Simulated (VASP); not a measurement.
# In (Fm-3m) in VASP: settings compared, part 2 of 3

VASP 6.6.1.

## (4) Electric field gradients, LDA

This run uses another cell than the first one, of 27.50 Å³/atom, 0.976 times its volume.

Contents of INCAR:

```
PREC     = Accurate       # precision mode
ENCUT    = 520            # plane-wave cutoff, eV
EDIFF    = 1E-8           # SCF threshold, eV
ISMEAR   = -1             # smearing method
SIGMA    = 0.05           # smearing width, eV
LREAL    = False          # projectors in reciprocal space
LASPH    = True           # aspherical terms in the spheres
NELM     = 100            # most SCF steps
ALGO     = Normal         # electronic algorithm
ISIF     = 2              # what is computed and relaxed
LWAVE    = False          # write WAVECAR
LCHARG   = False          # write CHGCAR
LEFG     = True         
NBANDS   = 12             # bands
```

Contents of KPOINTS:

```
regular mesh
0
Gamma
  15 15 15
```

Contents of POSCAR:

```
In
1.0
    0.0000000000      2.3956139017      2.3956139017
    2.3956139017      0.0000000000      2.3956139017
    2.3956139017      2.3956139017      0.0000000000
In
1
Direct
    0.0000000000      0.0000000000      0.0000000000
```

Potentials or basis: VASP PAW LDA potentials, release 64 (In_d).

Launch:

```bash
$ cat potpaw_LDA.64/In_d/POTCAR > POTCAR
$ mpirun -np 1 vasp_std > vasp.out
```

OUTCAR:

```text
PREC = Accurate
   ENCUT = 520
   EDIFF = 1E-8
   ISMEAR = -1
   LREAL = False
   LASPH = True
   NELM = 100
   ISIF = 2

 ion  position               nearest neighbor table
   1  0.000  0.000  0.000-

  LATTYP: Found a face centered cubic cell.
 ALAT       =     4.7912278034

  Lattice vectors:

 A1 = (   0.0000000000,   2.3956139017,   2.3956139017)
 A2 = (   2.3956139017,   0.0000000000,   2.3956139017)
 A3 = (   2.3956139017,   2.3956139017,   0.0000000000)

Analysis of symmetry for initial positions (statically):
=====================================================================
 Subroutine PRICEL returns:
 Original cell was already a primitive cell.

 Routine SETGRP: Setting up the symmetry group for a
 face centered cubic supercell.

 Subroutine GETGRP returns: Found 48 space group operations
[... 540 lines left out ...]
  external PRESSURE =     -41.1704431 kB  Pullay stress =       0.0000000 kB

 VOLUME and BASIS-vectors are now :
 -----------------------------------------------------------------------------
  energy-cutoff  :      520.00
  volume of cell :       27.50
      direct lattice vectors                 reciprocal lattice vectors
     0.000000000  2.395613902  2.395613902    -0.208714768  0.208714768  0.208714768
     2.395613902  0.000000000  2.395613902     0.208714768 -0.208714768  0.208714768
     2.395613902  2.395613902  0.000000000     0.208714768  0.208714768 -0.208714768

 POSITION                                       TOTAL-FORCE (eV/Angst)
 -----------------------------------------------------------------------------------
      0.00000      0.00000      0.00000         0.000000      0.000000      0.000000
 -----------------------------------------------------------------------------------
    total drift:                               -0.000000     -0.000000     -0.000000

  FREE ENERGIE OF THE ION-ELECTRON SYSTEM (eV)
  ---------------------------------------------------
  free  energy   TOTEN  =        -3.1767983275 eV

  energy  without entropy=       -3.1718293159  energy(sigma->0) =       -3.17431382

 Electric field gradients (V/A^2)
---------------------------------------------------------------------
 ion       V_xx      V_yy      V_zz      V_xy      V_xz      V_yz
---------------------------------------------------------------------
   1      -0.000    -0.000     0.000    -0.001    -0.001    -0.001
---------------------------------------------------------------------

 Electric field gradients after diagonalization (V/A^2)
 (convention: |V_zz| > |V_xx| > |V_yy|)
----------------------------------------------------------------------
 ion       V_xx      V_yy      V_zz     asymmetry (V_yy - V_xx)/ V_zz
----------------------------------------------------------------------
   1       0.001     0.001    -0.003       0.000
----------------------------------------------------------------------

           NMR quadrupolar parameters

 Cq : quadrupolar parameter    Cq=e*Q*V_zz/h
 eta: asymmetry parameters     (V_yy - V_xx)/ V_zz
 Q  : nuclear electric quadrupole moment in mb (millibarn)
----------------------------------------------------------------------
 ion       Cq(MHz)       eta       Q (mb)
----------------------------------------------------------------------
   1      -0.000       0.000       1.000
----------------------------------------------------------------------
```

stdout:

```text
POSCAR found type information on POSCAR In
 POSCAR found :  1 types and       1 ions
 scaLAPACK will be used
 LDA part: xc-table for (Slater(with rela. corr.)+CA(PZ))
 , standard interpolation
 POSCAR, INCAR and KPOINTS ok, starting setup
 FFT: planning ... GRIDC
 FFT: planning ... GRID_SOFT
 FFT: planning ... GRID
 WAVECAR not read
 entering main loop
ion   1
```

Run time: 15 s. Hardware: 1 thread of Intel Xeon 6975P-C (Granite Rapids), shared host; peak memory 0.16 GiB.

Results:

```yaml
Free_energy: -3.1768 eV
Pressure: -4.1 GPa
```

Levels at points of the mesh, in eV from the Fermi level:
| k point | band 2 | band 3 | band 4 | band 5 | band 6 | band 7 | band 8 | band 9 | band 10 | band 11 |
| --- | --- | --- | --- | --- | --- | --- | --- | --- | --- | --- |
| (0.00, 0.00, 0.00) | -14.44 | -14.44 | -14.29 | -14.29 | -9.17 | 10.06 | 10.06 | 10.06 | 11.58 | 13.69 |

Caveat: without QUAD_EFG the Cq values of the log hold for a quadrupole moment of 1 mb, not for the nuclei; spin-orbit coupling is left out, which moves the levels of the heavy elements.

## (5) Electric field gradients, PBEsol

This run uses another cell than the first one, of 27.50 Å³/atom, 0.976 times its volume.

Contents of INCAR:

```
SYSTEM = In
PREC = Accurate
ENCUT = 520
EDIFF = 1E-8
ISMEAR = -1
SIGMA = 0.05
LREAL = .FALSE.
LASPH = .TRUE.
NELM = 80
ALGO = Normal
ISIF = 2
LWAVE = .FALSE.
LCHARG = .FALSE.
GGA = PS
LEFG = .TRUE.
NBANDS = 12
```

Contents of KPOINTS:

```
Automatic mesh
0
G
  15 15 15
  0 0 0
```

POSCAR is that of step 4.

Potentials or basis: VASP PAW PBE potentials, release 64 (In_d).

Launch:

```bash
$ cat potpaw_PBE.64/In_d/POTCAR > POTCAR
$ mpirun -np 1 vasp_std > vasp.out
```

OUTCAR:

```text
SYSTEM = In
   PREC = Accurate
   ENCUT = 520
   EDIFF = 1E-8
   ISMEAR = -1
   LREAL = .FALSE.
   LASPH = .TRUE.
   NELM = 80
   ISIF = 2
   GGA = PS

 ion  position               nearest neighbor table
   1  0.000  0.000  0.000-

  LATTYP: Found a face centered cubic cell.
 ALAT       =     4.7912278034

  Lattice vectors:

 A1 = (   0.0000000000,   2.3956139017,   2.3956139017)
 A2 = (   2.3956139017,   0.0000000000,   2.3956139017)
 A3 = (   2.3956139017,   2.3956139017,   0.0000000000)

Analysis of symmetry for initial positions (statically):
=====================================================================
 Subroutine PRICEL returns:
 Original cell was already a primitive cell.

 Routine SETGRP: Setting up the symmetry group for a
 face centered cubic supercell.

 Subroutine GETGRP returns: Found 48 space group operations
 (whereof 48 operations were pure point group operations)
 out of a pool of 48 trial point group operations.

The static configuration has the point symmetry O_h .

Analysis of symmetry for dynamics (positions and initial velocities):
=====================================================================
 Subroutine PRICEL returns:
 Original cell was already a primitive cell.

 Routine SETGRP: Setting up the symmetry group for a
 face centered cubic supercell.

 Subroutine GETGRP returns: Found 48 space group operations
 (whereof 48 operations were pure point group operations)
 out of a pool of 48 trial point group operations.

The dynamic configuration has the point symmetry O_h .

 Subroutine INISYM returns: Found 48 space group operations
 (whereof 48 operations are pure point group operations),
 and found     1 'primitive' translations

----------------------------------------------------------------------------------------

                                     Primitive cell

  volume of cell :      27.4967

  direct lattice vectors                    reciprocal lattice vectors
     0.000000000  2.395613902  2.395613902    -0.208714768  0.208714768  0.208714768
     2.395613902  0.000000000  2.395613902     0.208714768 -0.208714768  0.208714768
     2.395613902  2.395613902  0.000000000     0.208714768  0.208714768 -0.208714768

  length of vectors
     3.387909670  3.387909670  3.387909670     0.361504583  0.361504583  0.361504583

  position of ions in fractional coordinates (direct lattice)
     0.000000000  0.000000000  0.000000000

  ion indices of the primitive-cell ions
   primitive index   ion index
                 1           1

----------------------------------------------------------------------------------------

 KPOINTS: Automatic mesh

Automatic generation of k-mesh.
 Grid dimensions read from file:
 generate k-points for:   15   15   15

 Generating k-lattice:
[... 71 lines left out ...]
   TEBEG  =    0.0;   TEEND  =   0.0 temperature during run
   PSTRESS=    0.0 pullay stress
   NELECT =      13.0000    total number of electrons
   NUPDOWN=      -1.0000    fix difference up-down
   EMIN   =  10.00;   EMAX   =-10.00  energy-range for DOS
   EFERMI =   0.00;   METHOD = LEGACY
   ISMEAR =    -1;   SIGMA  =   0.05  broadening in eV -4-tet -1-fermi 0-gaus
   EFERMI_NEDOS =   21; number of points for ismear=-14 and -15
   IALGO  =     38    algorithm
   IMIX   =      4    mixing-type and parameters
     AMIX     =   0.40;   BMIX     =  1.00
     AMIX_MAG =   1.60;   BMIX_MAG =  1.00
  volume/ion in A,a.u.               =      27.50       185.56
  Fermi-wavevector in a.u.,A,eV,Ry     =   1.275349  2.410061 22.130089  1.626516
  Thomas-Fermi vector in A             =   2.408066
   LORBIT       =      0    0 simple, 1 ext, 2 COOP (PROOUT), +10 PAW based schemes
   GGA     = PS    functional components
   LHFCALC =     F    Hartree Fock is set to
   AEXX    =    0.0000 exact exchange contribution
   IVDW    =     0    specifies the selected vdW correction
   LEPSILON=     F    determine dielectric tensor
   LRPA    =     F    only Hartree local field effects (RPA)
 non-spin polarized calculation
  energy-cutoff  :      520.00
  volume of cell :       27.50
 maximum number of plane-waves:       754
 NGX is ok and might be reduce to    28
   NGX = 13   NGY = 13   NGZ = 13

 number of electron      12.9999997 magnetization

 Free energy of the ion-electron system (eV)
  ---------------------------------------------------
  ext. energy  EPLUGINS =         0.00000000
  ---------------------------------------------------
  free energy    TOTEN  =        -2.96754795 eV

  energy without entropy =       -2.96235787  energy(sigma->0) =       -2.96495291

 E-fermi :   6.7551     XC(G=0): -10.1709

 val. band max:        6.7389761727   @ k =  -0.3333   0.4000   0.0667
 cond. band min:       6.7572514766   @ k =  -0.4667   0.4000   0.0667
 fundamental gap:      0.0182753040
 Fermi energy:         6.7550950912

 k-point     1 :       0.0000    0.0000    0.0000
  band No.  band energies     occupation
      1      -7.6890      2.00000
      2      -7.6890      2.00000
      3      -7.6890      2.00000
      4      -7.5376      2.00000
      5      -7.5376      2.00000
      6      -2.4222      2.00000
      7      16.9089      0.00000
      8      16.9089      0.00000
      9      16.9089      0.00000
     10      18.2232      0.00000
     11      20.3860      0.00000
     12      20.3860      0.00000
[... 331 lines left out ...]
 k-point    24 :       0.2000    0.1333    0.0000
  band No.  band energies     occupation
      1      -7.7315      2.00000
      2      -7.6200      2.00000
      3      -7.6160      2.00000
      4      -7.5821      2.00000
      5      -7.5032      2.00000
      6      -1.5747      2.00000
      7      13.0484      0.00000
      8      14.2773      0.00000
      9      15.2537      0.00000
     10      16.8878      0.00000
     11      18.1111      0.00000
     12      22.7015      0.00000

 [... further k-points ...]

------------------------ aborting loop because EDIFF is reached ----------------------------------------

  FORCE on cell =-STRESS in cart. coord.  units (eV):
  Direction    XX          YY          ZZ          XY          YZ          ZX
  --------------------------------------------------------------------------------------
  -------------------------------------------------------------------------------------
  Total       -0.4688708     -0.4688708     -0.4688708     -0.0000000      0.0000000      0.0000000
  in kB      -27.3201647    -27.3201647    -27.3201647     -0.0000000      0.0000000      0.0000000
  external PRESSURE =     -27.3201647 kB  Pullay stress =       0.0000000 kB

 VOLUME and BASIS-vectors are now :
 -----------------------------------------------------------------------------
  energy-cutoff  :      520.00
  volume of cell :       27.50
      direct lattice vectors                 reciprocal lattice vectors
     0.000000000  2.395613902  2.395613902    -0.208714768  0.208714768  0.208714768
     2.395613902  0.000000000  2.395613902     0.208714768 -0.208714768  0.208714768
     2.395613902  2.395613902  0.000000000     0.208714768  0.208714768 -0.208714768

 POSITION                                       TOTAL-FORCE (eV/Angst)
 -----------------------------------------------------------------------------------
      0.00000      0.00000      0.00000        -0.000000      0.000000     -0.000000
 -----------------------------------------------------------------------------------
    total drift:                               -0.000000     -0.000000     -0.000000

  FREE ENERGIE OF THE ION-ELECTRON SYSTEM (eV)
  ---------------------------------------------------
  free  energy   TOTEN  =        -2.9675479530 eV

  energy  without entropy=       -2.9623578679  energy(sigma->0) =       -2.96495291

 Electric field gradients (V/A^2)
---------------------------------------------------------------------
 ion       V_xx      V_yy      V_zz      V_xy      V_xz      V_yz
---------------------------------------------------------------------
   1       0.000     0.000    -0.000    -0.001    -0.001    -0.001
---------------------------------------------------------------------

 Electric field gradients after diagonalization (V/A^2)
 (convention: |V_zz| > |V_xx| > |V_yy|)
----------------------------------------------------------------------
 ion       V_xx      V_yy      V_zz     asymmetry (V_yy - V_xx)/ V_zz
----------------------------------------------------------------------
   1       0.001     0.001    -0.003       0.000
----------------------------------------------------------------------

           NMR quadrupolar parameters

 Cq : quadrupolar parameter    Cq=e*Q*V_zz/h
 eta: asymmetry parameters     (V_yy - V_xx)/ V_zz
 Q  : nuclear electric quadrupole moment in mb (millibarn)
----------------------------------------------------------------------
 ion       Cq(MHz)       eta       Q (mb)
----------------------------------------------------------------------
   1      -0.000       0.000       1.000
----------------------------------------------------------------------
```

It took 15 s on 1 thread of Intel Xeon 6975P-C (Granite Rapids), shared host; peak memory 0.18 GiB.

Results:

| Item | Value |
| --- | --- |
| Free energy | -2.9675 eV |
| Pressure | -2.7 GPa |

Levels at points of the mesh, in eV from the Fermi level:
```tsv
k point	band 4	band 5	band 6	band 7	band 8	band 9
(0.00, 0.00, 0.00)	-14.29	-14.29	-9.18	10.15	10.15	10.15
```

Caveat: without QUAD_EFG the Cq values of the log hold for a quadrupole moment of 1 mb, not for the nuclei; the PAW data sets were made with another functional, which shifts forces and pressure a little; spin-orbit coupling is left out, which moves the levels of the heavy elements.

(Continued in part 3 of 3.)
